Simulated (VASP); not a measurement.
A run of VASP 6.6.1 is set up as follows.

File INCAR:

```
SYSTEM = HCl
PREC = Accurate ; ENCUT = 400
EDIFF = 1E-6 ; ISMEAR = -1
SIGMA = 0.05 ; LREAL = .False.
LASPH = .True. ; NELM = 120
ALGO = Normal ; ISIF = 2
LWAVE = .False. ; LCHARG = .False.
GGA = PE ; IVDW = 12
NBANDS = 46 ; GGA_COMPAT = .False.
```

Contents of KPOINTS:

```
regular mesh
0
Gamma
  1 1 1
  0 0 0
```

File POSCAR:

```
HCl
1.0
    7.4168600000      0.0000000000      0.0000000000
    0.0000000000      7.4168600000      0.0000000000
    0.0000000000      0.0000000000      7.4168600000
Cl H
8 8
Direct
    0.1835817314      0.3243151414      0.5002521283
    0.4844637758     -0.0581378103      0.8564675617
    1.0806864360      0.8141720351      0.6635692193
    0.8621977495      0.3931852563      0.8989788131
    0.6098402828      0.1719056312      0.2892329099
    0.3254342134      0.6042853714      0.1039388636
    0.0791170387      0.9997492200      0.1535825134
    0.5789242348      0.6329632756      0.5393387498
    0.1677933789      0.4573498758      0.3744846202
    0.5121574359     -0.1093050159      1.0251642879
    0.9229242564      0.8869791259      0.6605355905
    0.9697634848      0.4352650583      0.7806403249
    0.4628373732      0.2666761945      0.2896643593
    0.1968353185      0.7295270505      0.0883932014
   -0.0273431075      1.0274563629      0.0185658082
    0.6309138908      0.5168494484      0.6588502412
```

Potentials or basis: VASP PAW PBE potentials, release 64 (Cl, H).

Command:

```bash
$ cat potpaw_PBE.64/Cl/POTCAR potpaw_PBE.64/H/POTCAR > POTCAR
$ mpirun -np 1 vasp_gam > vasp.out
```

(1) Predict the dispersion energy per atom.

(2) What does it give for the largest force?

(3) Estimate the pressure.

Answers

(1) -0.062 eV.

(2) 2.352 eV/Å.

(3) -0.3 GPa.

Caveat: the k points lie up to 0.85 Å⁻¹ apart, too coarse for converged energies, forces and pressures.

Timing: the PBE+D3(BJ) single point behind this (16 atoms in its input) took 22 s on one MPI rank of Intel Xeon 8481C. The host was shared with other jobs, which can slow a run.
